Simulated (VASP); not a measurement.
ZrS, 2 atoms in the cell. It takes space group I4mm (No. 107, tetragonal). Conventional cell: a = 3.712 Å, b = 3.712 Å, c = 5.250 Å, α = 90.00°, β = 90.00°, γ = 90.00°. Zr (site symmetry 4mm) has 6 S at 2.25 to 3.00 Å within 3.0 Å. Within 3.0 Å of S (site symmetry 4mm) lie 6 Zr at 2.25 to 3.00 Å.  This cell differs from its parent crystal: all Zr atoms moved +0.375 Å, as atom 1 towards its neighbour atom 2 (S) at 2.625 Å.

| Property | Result |
| --- | --- |
| Program | VASP 6.6.1 |
| Task | single point |
| Functional | r2SCAN |
| Potentials or basis | VASP PAW PBE potentials, release 64 (Zr_sv, S) |
| Cutoff | 550 eV |
| k mesh | 16 × 16 × 16 |
| Occupations | gaussian, width 0.15 eV |
| Spin | no spin polarisation |
| Dipole correction | no |
| Further INCAR settings | ALGO = Normal; EDIFF = 1e-06; NBANDS = 16 |

Potentials or basis: VASP PAW PBE potentials, release 64 (Zr_sv, S).

The run is started by

```bash
$ cat potpaw_PBE.64/Zr_sv/POTCAR potpaw_PBE.64/S/POTCAR > POTCAR
$ cp INCAR.step1 INCAR
$ mpirun -np 1 vasp_std > vasp.out
$ cp INCAR.step2 INCAR
$ mpirun -np 1 vasp_std > vasp.out
```

Hardware: 1 thread of Oxide Virtual Turin-like Processor (shared host).

Question: Estimate the wall time of this run.

Answer: Wall time 23 min on 1 thread of Oxide Virtual Turin-like Processor, with other jobs on the host, peak memory 0.3 GiB. Counts: k points 349.
